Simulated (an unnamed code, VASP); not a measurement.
## Two plane-wave programs on Si9O16

```
Si O
1.0
    -4.17380   -4.17380    0.00000
     4.17380   -4.17380    0.00000
     0.00000    0.00000    5.33260
Si O
9 16
Direct
  0.51010 0.52830 0.00026
  0.02435 0.48113 0.24424
  0.48297 0.38914 0.50025
  0.02443 0.48114 0.75634
  0.99434 0.99122 0.00027
  0.48218 0.02454 0.23595
  0.97993 0.96906 0.50025
  0.48219 0.02451 0.76457
  0.66333 0.69489 0.50038
  0.20283 0.49957 0.00033
  0.99614 0.18126 0.25003
  0.81092 0.49549 0.00029
  0.02283 0.78780 0.23725
  0.21487 0.47536 0.50026
  0.99614 0.18127 0.75051
  0.86115 0.48459 0.50033
  0.02283 0.78779 0.76327
  0.69599 0.02069 0.00026
  0.50457 0.73698 0.22396
  0.29088 0.01190 0.00027
  0.47849 0.31429 0.20630
  0.64135 0.11527 0.50020
  0.50441 0.73698 0.77664
  0.29004 0.00785 0.50026
  0.47844 0.31430 0.79418
```

Alike in both runs: functional PBE; k mesh 2 × 2 × 2; occupations fermi-dirac, width 0.05 eV; no spin polarisation.

The unnamed code relaxed the structure, and its values are those at the end. VASP's run is a single point on that final structure, the one shown.

|  | VASP | unnamed code |
| --- | --- | --- |
| version | VASP 6.6.1 | unnamed code |
| potentials or method | VASP PAW PBE potentials, release 64 (Si, O) | scalar-relativistic, plane waves, PAW |
| plane-wave cutoff (eV) | 520 | 420 |
| valence electrons in the cell | 132 | 132 |

```tsv
	VASP	unnamed code	unnamed code less VASP
rms of the force components (eV/Å)	0.029	0.027	-0.0014
```

The functional is the same, so the differences come from potentials, cutoffs and numerics.

The k mesh is coarse, so the values compare programs but aren't converged.

Time and hardware:

|  | unnamed code | VASP |
| --- | --- | --- |
| wall time | 113 s | not given |
| run on | 1 thread | 1 core |
| processor | Arm Neoverse V2 | Intel Xeon 6975P-C (Granite Rapids) |
| launch command | `dft run input.yaml --threads 1 --pin off --max-ram 3072MiB --backend cpu --events-out ev --progress --plain --runs-dir out` | `mpirun -np 1 vasp_std > vasp.out` |

Each time is that of a single run on a shared host, so it is rough. The unnamed code's time covers its whole relaxation, of 16 steps. The unnamed code was a development build.
